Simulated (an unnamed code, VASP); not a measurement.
**GdO in VASP and in the unnamed code**

```
CELL_PARAMETERS angstrom
0.00000 2.70000 2.70000
2.70000 0.00000 2.70000
2.70000 2.70000 0.00000
ATOMIC_POSITIONS crystal
Gd 0.00000 0.00000 0.00000
O 0.25000 0.25000 0.25000
```

Alike in both runs: task single point; functional r2SCAN50; k mesh 5 × 5 × 5; occupations fermi-dirac, width 0.05 eV; collinear spin.

|  | VASP | unnamed code |
| --- | --- | --- |
| version | VASP 6.6.1 | unnamed code |
| potentials or method | VASP PAW PBE potentials, release 64 (Gd, O) | unnamed-code PAW |
| plane-wave cutoff (eV) | 520 | 500 |
| valence electrons in the cell | 24 | 24 |

```csv
,VASP,unnamed code,unnamed code less VASP
gap on the k mesh at the Fermi level (eV),1.94,1.93,-0.007
least direct gap on the mesh (eV),4.24,4.17,-0.066
pressure (GPa),-3.3,-3.4,-0.07
net moment per atom (μB),4.00,4.00,0.000
size of the moment on the site where the two differ most (μB),7.05,7.06,+0.009
```

VASP's potentials were made for PBE, not for r2SCAN50. Site moments also hang on the region over which each program counts them.

Spin-orbit coupling is off throughout. Noted on the unnamed code's run: the magnetic or orbital state may not be the lowest; odd divisions of the mesh miss points on the zone boundary, where band edges often lie, so the gap on the mesh can be too wide.

Time and hardware:

- unnamed code: 40 s of wall time on 1 NVIDIA H100 GPU, with 2 threads of an AMD EPYC 7R13 (Zen 3).

Each run was timed once on a shared host, so it is rough. A time includes anything else that the run computed. The unnamed code was a development build. These times show the scale of the cost.
